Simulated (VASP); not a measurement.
Input of a VASP 6.6.1 run:

File INCAR:

```
SYSTEM = Bi2Te3
  PREC = Accurate
  ENCUT = 520
  EDIFF = 1E-8
  ISMEAR = -1
  SIGMA = 0.08
  LREAL = .FALSE.
  LASPH = .TRUE.
  NELM = 80
  ALGO = Normal
  ISIF = 2
  LWAVE = .FALSE.
  LCHARG = .FALSE.
  GGA = PS
  LEFG = .TRUE.
  NBANDS = 32
```

File KPOINTS:

```
Automatic mesh
0
G
  7 7 7
  0 0 0
```

Contents of POSCAR:

```
Bi2Te3
1.0
    2.1782819904      1.2576316935     10.0974419711
   -2.1782819904      1.2576316935     10.0974419711
    0.0000000000     -2.5152633870     10.0974419711
Bi Te
2 3
Direct
    0.4000000000      0.4000000000      0.4000000000
    0.6000000000      0.6000000000      0.6000000000
    0.0000000000      0.0000000000      0.0000000000
    0.2095000000      0.2095000000      0.2095000000
    0.7905000000      0.7905000000      0.7905000000
```

Potentials or basis: VASP PAW PBE potentials, release 64 (Bi_d, Te).

Launch:

```bash
$ cat potpaw_PBE.64/Bi_d/POTCAR potpaw_PBE.64/Te/POTCAR > POTCAR
$ mpirun -np 1 vasp_std > vasp.out
```

**Question.** Estimate the pressure.

**Answer.** 0.5 GPa.

**Question.** Predict the largest force.

**Answer.** 0.030 eV/Å.

**Question.** What does it give for the band gap on the k mesh?

**Answer.** 0.21 eV.

Stress tensor (GPa, compression positive):
```
0.57 0.00 0.00
0.00 0.57 0.00
0.00 0.00 0.34
```

Caveat: without QUAD_EFG the Cq values of the log hold for a quadrupole moment of 1 mb, not for the nuclei; the PAW data sets were made with another functional, which shifts forces and pressure a little; spin-orbit coupling is left out, which moves the levels of the heavy elements. A k mesh can miss the band edges.

Timing: the VASP run behind this (5 atoms in its input) took 13 min of wall time on one MPI rank of Intel Xeon 8481C. The host was shared with other jobs.
